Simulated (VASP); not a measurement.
# TePdO in VASP: notebook

The runs below take TePdO through single point, with PBE, r2SCAN.

All numbers are computed with VASP 6.6.1; they aren't measurements. Logs are shortened: lines on timing, memory, paths and dates and some standing lists are left out, and cuts for length are marked.

**1. The cell of the first run**

The cell holds a slab with vacuum, 3 atoms: a = 3.256 Å, b = 3.256 Å, c = 30.035 Å, α = 90.00°, β = 90.00°, γ = 120.00°.

**2. Single point, PBE**

Input file INCAR:

```
PREC = Accurate
ENCUT = 520
EDIFF = 1E-6
ISMEAR = -1
SIGMA = 0.02
LREAL = F
LASPH = T
NELM = 100
ALGO = Normal
ISIF = 2
LWAVE = F
LCHARG = F
LDIPOL = T
IDIPOL = 3
DIPOL = 0.5 0.5 0.300
GGA = PE
NBANDS = 18
```

Input file KPOINTS:

```
regular mesh
0
Gamma
  12 12 1
```

Input file POSCAR:

```
TePdO
1.0
    3.2558713627      0.0000000000      0.0000000000
   -1.6279356814      2.8196673116      0.0000000000
    0.0000000000      0.0000000000     30.0351639208
Pd O Te
1 1 1
Direct
    0.3333333333      0.6666666667      0.3137123846
    0.6666666667      0.3333333333      0.3439611657
    0.6666666667      0.3333333333      0.2412727671
```

Potentials or basis: VASP PAW PBE potentials, release 64 (Pd, O, Te).

Launch:

```sh
$ cat potpaw_PBE.64/Pd/POTCAR potpaw_PBE.64/O/POTCAR potpaw_PBE.64/Te/POTCAR > POTCAR
$ mpirun -np 1 vasp_std > vasp.out
```

OUTCAR:

```text
PREC = Accurate
   ENCUT = 520
   EDIFF = 1E-6
   ISMEAR = -1
   LREAL = F
   LASPH = T
   NELM = 100
   ISIF = 2
   GGA = PE

 ion  position               nearest neighbor table
   1  0.333  0.667  0.314-   2 2.09   2 2.09   2 2.09   3 2.88   3 2.88   3 2.88
   2  0.667  0.333  0.344-   1 2.09   1 2.09   1 2.09
   3  0.667  0.333  0.241-   1 2.88   1 2.88   1 2.88

  LATTYP: Found a hexagonal cell.
 ALAT       =     3.2558713627
 C/A-ratio  =     9.2249233999

  Lattice vectors:

 A1 = (   3.2558713627,   0.0000000000,   0.0000000000)
 A2 = (  -1.6279356814,   2.8196673116,   0.0000000000)
 A3 = (   0.0000000000,   0.0000000000,  30.0351639208)

Analysis of symmetry for initial positions (statically):
=====================================================================
 Subroutine PRICEL returns:
 Original cell was already a primitive cell.

 Routine SETGRP: Setting up the symmetry group for a
 hexagonal supercell.

 Subroutine GETGRP returns: Found  6 space group operations
 (whereof  6 operations were pure point group operations)
 out of a pool of 24 trial point group operations.

The static configuration has the point symmetry C_3v.

Analysis of symmetry for dynamics (positions and initial velocities):
=====================================================================
 Subroutine PRICEL returns:
 Original cell was already a primitive cell.

 Routine SETGRP: Setting up the symmetry group for a
 hexagonal supercell.

 Subroutine GETGRP returns: Found  6 space group operations
 (whereof  6 operations were pure point group operations)
 out of a pool of 24 trial point group operations.

The dynamic configuration has the point symmetry C_3v.

 Subroutine INISYM returns: Found  6 space group operations
 (whereof  6 operations are pure point group operations),
 and found     1 'primitive' translations

----------------------------------------------------------------------------------------

                                     Primitive cell

  volume of cell :     275.7370

  direct lattice vectors                    reciprocal lattice vectors
     3.255871363  0.000000000  0.000000000     0.307137441  0.177325884  0.000000000
    -1.627935681  2.819667312  0.000000000     0.000000000  0.354651769  0.000000000
     0.000000000  0.000000000 30.035163921     0.000000000  0.000000000  0.033294308

  length of vectors
     3.255871363  3.255871363 30.035163921     0.354651769  0.354651769  0.033294308

  position of ions in fractional coordinates (direct lattice)
     0.333333333  0.666666667  0.313712385
     0.666666667  0.333333333  0.343961166
     0.666666667  0.333333333  0.241272767

  ion indices of the primitive-cell ions
   primitive index   ion index
                 1           1
                 2           2
                 3           3

----------------------------------------------------------------------------------------

 KPOINTS: regular mesh

Automatic generation of k-mesh.
 Grid dimensions read from file:
 generate k-points for:   12   12    1

 Generating k-lattice:

  Cartesian coordinates                     Fractional coordinates (reciprocal lattice)
     0.025594787  0.014777157  0.000000000     0.083333333 -0.000000000  0.000000000
     0.000000000  0.029554314  0.000000000     0.000000000  0.083333333  0.000000000
     0.000000000  0.000000000  0.033294308     0.000000000  0.000000000  1.000000000

  Length of vectors
     0.029554314  0.029554314  0.033294308

  Shift w.r.t. Gamma in fractional coordinates (k-lattice)
     0.000000000  0.000000000  0.000000000

 Subroutine IBZKPT returns following result:
 ===========================================

 Found     19 irreducible k-points:

 Following reciprocal coordinates:
            Coordinates               Weight
  0.000000  0.000000  0.000000      1.000000
  0.083333  0.000000  0.000000      6.000000
  0.166667  0.000000  0.000000      6.000000
  0.250000  0.000000  0.000000      6.000000
  0.333333  0.000000  0.000000      6.000000
  0.416667 -0.000000  0.000000      6.000000
[... 11 lines left out ...]
  0.333333  0.250000  0.000000     12.000000
  0.333333  0.333333  0.000000      2.000000
   k-points           NKPTS =     19   k-points in BZ     NKDIM =     19   number of bands    NBANDS=     18
   number of dos      NEDOS =    301   number of ions     NIONS =      3
   total plane-waves  NPLWV = 129024
   dimension x,y,z NGX =    24 NGY =   24 NGZ =  224
   dimension x,y,z NGXF=    48 NGYF=   48 NGZF=  448
   ions per type =               1   1   1
   NGX,Y,Z   is equivalent  to a cutoff of  12.25, 12.25, 12.40 a.u.
   NGXF,Y,Z  is equivalent  to a cutoff of  24.51, 24.51, 24.80 a.u.
 SYSTEM =  unknown system
   PREC   = accura    normal or accurate (medium, high low for compatibility)
   ISTART =      0    job   : 0-new  1-cont  2-samecut
   ICHARG =      2    charge: 1-file 2-atom 10-const
   ISPIN  =      1    spin polarized calculation?
   LNONCOLLINEAR =      F non collinear calculations
   LSORBIT =      F    spin-orbit coupling
   LASPH  =      T    aspherical Exc in radial PAW
   ENCUT  =  520.0 eV  38.22 Ry    6.18 a.u.   6.05  6.05 55.85*2*pi/ulx,y,z
   NELM   =    100;   NELMIN=  2; NELMDL= -5     # of ELM steps
   EDIFF  = 0.1E-05   stopping-criterion for ELM
   LREAL  =      F    real-space projection
   EDIFFG = 0.1E-04   stopping-criterion for IOM
   NSW    =      0    number of steps for IOM
   IBRION =     -1    ionic relax: 0-MD 1-quasi-New 2-CG
   NFREE  =      0    steps in history (QN), initial steepest desc. (CG)
   ISIF   =      2    stress and relaxation
   ISYM   =      2    0-nonsym 1-usesym 2-fastsym
   POTIM  = 0.5000    time-step for ionic-motion
   TEBEG  =    0.0;   TEEND  =   0.0 temperature during run
   PSTRESS=    0.0 pullay stress
   NELECT =      22.0000    total number of electrons
   NUPDOWN=      -1.0000    fix difference up-down
   EMIN   =  10.00;   EMAX   =-10.00  energy-range for DOS
   EFERMI =   0.00;   METHOD = LEGACY
   ISMEAR =    -1;   SIGMA  =   0.02  broadening in eV -4-tet -1-fermi 0-gaus
   EFERMI_NEDOS =   21; number of points for ismear=-14 and -15
   IALGO  =     38    algorithm
   IMIX   =      4    mixing-type and parameters
     AMIX     =   0.40;   BMIX     =  1.00
     AMIX_MAG =   1.60;   BMIX_MAG =  1.00
  volume/ion in A,a.u.               =      91.91       620.26
  Fermi-wavevector in a.u.,A,eV,Ry     =   0.704775  1.331832  6.758126  0.496708
  Thomas-Fermi vector in A             =   1.790108
   LORBIT       =      0    0 simple, 1 ext, 2 COOP (PROOUT), +10 PAW based schemes
   GGA     = PE    functional components
   LHFCALC =     F    Hartree Fock is set to
   AEXX    =    0.0000 exact exchange contribution
   IVDW    =     0    specifies the selected vdW correction
   LEPSILON=     F    determine dielectric tensor
   LRPA    =     F    only Hartree local field effects (RPA)
 non-spin polarized calculation
  energy-cutoff  :      520.00
  volume of cell :      275.74
 maximum number of plane-waves:      7506
   NGX = 13   NGY = 13   NGZ =111

 number of electron      22.0000006 magnetization

 dipolmoment           0.000000      0.000000      0.131856 electrons x Angstroem

 Free energy of the ion-electron system (eV)
  ---------------------------------------------------
  ext. energy  EPLUGINS =         0.00000000
  ---------------------------------------------------
  free energy    TOTEN  =       -12.55494827 eV

  energy without entropy =      -12.54650289  energy(sigma->0) =      -12.55072558

 E-fermi :  -3.0843     XC(G=0):  -2.4962

 val. band max:       -3.0847089931   @ k =   0.2500   0.2500   0.0000
 cond. band min:      -3.0670089701   @ k =   0.3333   0.1667   0.0000
 fundamental gap:      0.0177000229
 Fermi energy:        -3.0842865065

 k-point     1 :       0.0000    0.0000    0.0000
  band No.  band energies     occupation
      1     -21.2477      2.00000
      2     -16.7356      2.00000
      3      -8.7055      2.00000
      4      -8.5052      2.00000
      5      -8.5052      2.00000
      6      -7.3056      2.00000
[... 10 lines left out ...]
     17       2.4033      0.00000
     18       3.3023      0.00000

 k-point     2 :       0.0833    0.0000    0.0000
  band No.  band energies     occupation
      1     -21.2277      2.00000
      2     -16.6204      2.00000
      3      -8.7092      2.00000
      4      -8.4652      2.00000
      5      -8.4578      2.00000
      6      -7.2257      2.00000
[... 10 lines left out ...]
     17       2.5431      0.00000
     18       3.4307      0.00000

 k-point     3 :       0.1667    0.0000    0.0000
  band No.  band energies     occupation
      1     -21.1737      2.00000
      2     -16.2787      2.00000
      3      -8.7356      2.00000
      4      -8.3328      2.00000
      5      -8.3161      2.00000
      6      -7.0247      2.00000
[... 10 lines left out ...]
     17       2.9489      0.00000
     18       3.8026      0.00000

 k-point     4 :       0.2500    0.0000    0.0000
  band No.  band energies     occupation
      1     -21.1020      2.00000
      2     -15.7268      2.00000
      3      -8.7606      2.00000
      4      -8.1799      2.00000
      5      -8.0914      2.00000
      6      -6.7847      2.00000
[... 10 lines left out ...]
     17       3.5387      0.00000
     18       3.7228      0.00000

 k-point     5 :       0.3333    0.0000    0.0000
  band No.  band energies     occupation
      1     -21.0327      2.00000
      2     -15.0136      2.00000
      3      -8.7721      2.00000
      4      -8.0655      2.00000
      5      -8.0598      2.00000
      6      -7.0516      2.00000
[... 10 lines left out ...]
     17       3.3966      0.00000
     18       3.9436      0.00000

 k-point     6 :       0.4167   -0.0000    0.0000
  band No.  band energies     occupation
      1     -20.9835      2.00000
      2     -14.2849      2.00000
      3      -9.0629      2.00000
      4      -8.5977      2.00000
      5      -7.9996      2.00000
      6      -7.1616      2.00000
[... 10 lines left out ...]
     17       4.5097      0.00000
     18       4.9713      0.00000

 k-point     7 :       0.5000    0.0000    0.0000
  band No.  band energies     occupation
      1     -20.9658      2.00000
      2     -13.9255      2.00000
      3      -9.5244      2.00000
      4      -8.6370      2.00000
      5      -7.9840      2.00000
      6      -7.0789      2.00000
[... 10 lines left out ...]
     17       4.6592      0.00000
     18       5.6978      0.00000

 k-point     8 :       0.0833    0.0833    0.0000
  band No.  band energies     occupation
      1     -21.1907      2.00000
      2     -16.3918      2.00000
      3      -8.7051      2.00000
      4      -8.4620      2.00000
      5      -8.2990      2.00000
      6      -7.0858      2.00000
[... 10 lines left out ...]
     17       2.8170      0.00000
     18       3.6840      0.00000
[... 124 lines left out ...]
     17       4.3448      0.00000
     18       4.8920      0.00000

 k-point    15 :       0.3333    0.1667    0.0000
  band No.  band energies     occupation
      1     -20.9664      2.00000
      2     -14.0411      2.00000
      3      -8.8082      2.00000
      4      -8.5045      2.00000
      5      -7.9152      2.00000
      6      -7.2497      2.00000
[... 10 lines left out ...]
     17       4.9829      0.00000
     18       5.5578      0.00000

 k-point    16 :       0.4167    0.1667    0.0000
  band No.  band energies     occupation
      1     -20.9513      2.00000
      2     -13.7150      2.00000
      3      -9.1874      2.00000
      4      -8.5188      2.00000
      5      -7.9054      2.00000
      6      -7.1416      2.00000
[... 10 lines left out ...]
     17       5.0391      0.00000
     18       5.6456      0.00000

 k-point    17 :       0.2500    0.2500    0.0000
  band No.  band energies     occupation
      1     -20.9665      2.00000
      2     -14.0766      2.00000
      3      -8.5108      2.00000
      4      -8.4614      2.00000
      5      -7.8572      2.00000
      6      -7.1635      2.00000
[... 10 lines left out ...]
     17       4.8282      0.00000
     18       5.4107      0.00000

 k-point    18 :       0.3333    0.2500    0.0000
  band No.  band energies     occupation
      1     -20.9430      2.00000
      2     -13.5937      2.00000
      3      -8.8115      2.00000
      4      -8.4339      2.00000
      5      -7.7172      2.00000
      6      -7.2253      2.00000
[... 10 lines left out ...]
     17       6.0796      0.00000
     18       6.1630      0.00000

 k-point    19 :       0.3333    0.3333    0.0000
  band No.  band energies     occupation
      1     -20.9346      2.00000
      2     -13.4133      2.00000
      3      -8.7503      2.00000
      4      -8.2157      2.00000
      5      -7.6897      2.00000
      6      -7.5756      2.00000
[... 10 lines left out ...]
     17       5.9572      0.00000
     18       6.1473      0.00000

------------------------ aborting loop because EDIFF is reached ----------------------------------------

 vacuum level on the upper side and lower side of the slab       (xc-potential included)         1.269        -1.284

  FORCE on cell =-STRESS in cart. coord.  units (eV):
  Direction    XX          YY          ZZ          XY          YZ          ZX
  --------------------------------------------------------------------------------------
  -------------------------------------------------------------------------------------
  Total        0.7710873      0.7710873      0.4467741     -0.0000000     -0.0000000      0.0000000
  in kB        4.4804230      4.4804230      2.5959925     -0.0000000     -0.0000000      0.0000000
  external PRESSURE =       3.8522795 kB  Pullay stress =       0.0000000 kB

 VOLUME and BASIS-vectors are now :
 -----------------------------------------------------------------------------
  energy-cutoff  :      520.00
  volume of cell :      275.74
      direct lattice vectors                 reciprocal lattice vectors
     3.255871363  0.000000000  0.000000000     0.307137441  0.177325884  0.000000000
    -1.627935681  2.819667312  0.000000000     0.000000000  0.354651769  0.000000000
     0.000000000  0.000000000 30.035163921     0.000000000  0.000000000  0.033294308

 POSITION                                       TOTAL-FORCE (eV/Angst)
 -----------------------------------------------------------------------------------
     -0.00000      1.87978      9.42240         0.000000      0.000000     -0.123578
      1.62794      0.93989     10.33093        -0.000000      0.000000      0.240688
      1.62794      0.93989      7.24667         0.000000      0.000000     -0.117109
 -----------------------------------------------------------------------------------
    total drift:                               -0.000000     -0.000000      0.000017

  FREE ENERGIE OF THE ION-ELECTRON SYSTEM (eV)
  ---------------------------------------------------
  free  energy   TOTEN  =       -12.5549482700 eV

  energy  without entropy=      -12.5465028862  energy(sigma->0) =      -12.55072558

 vacuum level on the upper side and lower side of the slab         3.737         1.139
```

It took 66 s on 1 thread of AMD EPYC 9R45 (Zen 5), shared host; peak memory 0.38 GiB.

Results:

```
Free energy            : -12.5549 eV
Largest force          : 0.241 eV/Å
Band gap on the k mesh : zero (bands 11 and 12 overlap by 0.99 eV)
```

Forces in eV/Å, atoms in the order of the input:
```
Pd   0.000  0.000 -0.124
O    0.000  0.000  0.241
Te   0.000  0.000 -0.117
```

Levels at points of the mesh, in eV from the Fermi level:
| k point | band 9 | band 10 | band 11 | band 12 | band 13 | band 14 |
| --- | --- | --- | --- | --- | --- | --- |
| (0.00, 0.00, 0.00) | -0.40 | 0.59 | 0.59 | 2.71 | 3.27 | 3.27 |
| (0.50, 0.00, 0.00) | -2.14 | -1.15 | -0.69 | 0.05 | 1.29 | 3.65 |

Caveat: spin-orbit coupling is left out, which moves the levels of the heavy elements.

**3. Single point, PBE**

This run uses another cell than the first one.

Input file INCAR:

```
SYSTEM = TePdO
ALGO     = Normal         ! electronic algorithm
DIPOL    = 0.5 0.5 0.300
EDIFF    = 1E-7           ! SCF threshold, eV
ENCUT    = 520            ! plane-wave cutoff, eV
GGA      = PE             ! functional
IDIPOL   = 3            
ISIF     = 2              ! what is computed and relaxed
ISMEAR   = -1             ! smearing method
LASPH    = .True.         ! aspherical terms in the spheres
LCHARG   = .True.         ! write CHGCAR
LDIPOL   = .True.       
LELF     = .True.         ! ELF
LREAL    = .False.        ! projectors in reciprocal space
LVACPOTAV= .True.       
LVHAR    = .True.       
LWAVE    = .False.        ! write WAVECAR
NBANDS   = 18             ! bands
NELM     = 60             ! most SCF steps
PREC     = Accurate       ! precision mode
SIGMA    = 0.02           ! smearing width, eV
```

Input file KPOINTS:

```
k-points
0
Gamma
  12 12 1
  0 0 0
```

Input file POSCAR:

```
TePdO
1.0
    3.2811918804      0.0000000000      0.0000000000
   -1.6405959402      2.8415955231      0.0000000000
    0.0000000000      0.0000000000     30.0351639208
Pd O Te
1 1 1
Direct
    0.3333333333      0.6666666667      0.3133900456
    0.6666666667      0.3333333333      0.3441937739
    0.6666666667      0.3333333333      0.2413624979
```

Potentials or basis: VASP PAW PBE potentials, release 64 (Pd, O, Te).

Launch:

```sh
$ cat potpaw_PBE.64/Pd/POTCAR potpaw_PBE.64/O/POTCAR potpaw_PBE.64/Te/POTCAR > POTCAR
$ mpirun -np 1 vasp_std > vasp.out
```

Run time: 79 s. Hardware: 1 thread of AMD EPYC 9R45 (Zen 5), shared host; peak memory 0.38 GiB.

It converged, with:

| Property | Result |
| --- | --- |
| Free energy | -12.5626 eV |
| Largest force | 0.012 eV/Å |
| Band gap on the k mesh | zero (bands 11 and 12 overlap by 0.94 eV) |

Forces on the atoms (eV/Å):
```
Pd   0.000  0.000 -0.012
O    0.000  0.000  0.002
Te   0.000  0.000  0.010
```

Levels at points of the mesh, in eV from the Fermi level:
```csv
k point,band 7,band 8,band 9,band 10,band 11,band 12,band 13,band 14,band 15,band 16
"(0.00, 0.00, 0.00)",-2.86,-2.86,-0.41,0.54,0.54,2.76,3.12,3.12,4.18,4.67
"(0.50, 0.00, 0.00)",-3.28,-2.44,-2.09,-1.13,-0.70,0.08,1.25,3.67,5.72,7.31
```

Caveat: spin-orbit coupling is left out, which moves the levels of the heavy elements.

(Part 1 of 2 ends here.)

The gap in the log of VASP goes by the Fermi energy; the results here count the filled bands.